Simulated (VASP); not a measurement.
V3Si2, 5 atoms in the cell. It takes space group P-3m1 (No. 164, trigonal). Conventional cell: a = 3.762 Å, b = 3.762 Å, c = 6.079 Å, α = 90.00°, β = 90.00°, γ = 120.00°. Within 3.3 Å of V (site symmetry -3m) lie 6 Si at 2.50 Å and 6 V at 3.15 Å. Within 3.2 Å of V (site symmetry 3m) lie 4 Si at 2.41 to 2.57 Å and 6 V at 2.65 to 3.15 Å. Within 3.3 Å of Si (site symmetry 3m) lie 7 V at 2.41 to 2.57 Å and 3 Si at 3.29 Å. 

```yaml
Program: VASP 6.6.1
Task: relaxation of cell and atoms
Functional: PBE
Potentials_or_basis: VASP PAW PBE potentials, release 64 (V_sv, Si)
Cutoff: 600 eV
k_mesh: 12 × 12 × 6
Occupations: gaussian, width 0.1 eV
Spin: no spin polarisation
Dipole_correction: no
Further_INCAR_settings: ALGO = Fast; EDIFF = 1e-06; IBRION = 2; EDIFFG = -0.01; NSW = 100; ISIF = 3
```

Potentials or basis: VASP PAW PBE potentials, release 64 (V_sv, Si).

Run with:

```console
$ cat potpaw_PBE.64/V_sv/POTCAR potpaw_PBE.64/Si/POTCAR > POTCAR
$ mpirun -np 1 vasp_std > vasp.out
```

Hardware: 1 thread of Intel Xeon 8259CL, on a shared host.

**Question.** Estimate the wall time of this run.

**Answer.** Wall time 25 min on 1 thread of Intel Xeon 8259CL (shared host), peak memory 0.36 GiB. Counts: scf iterations 48, k points 100, ion steps 4.
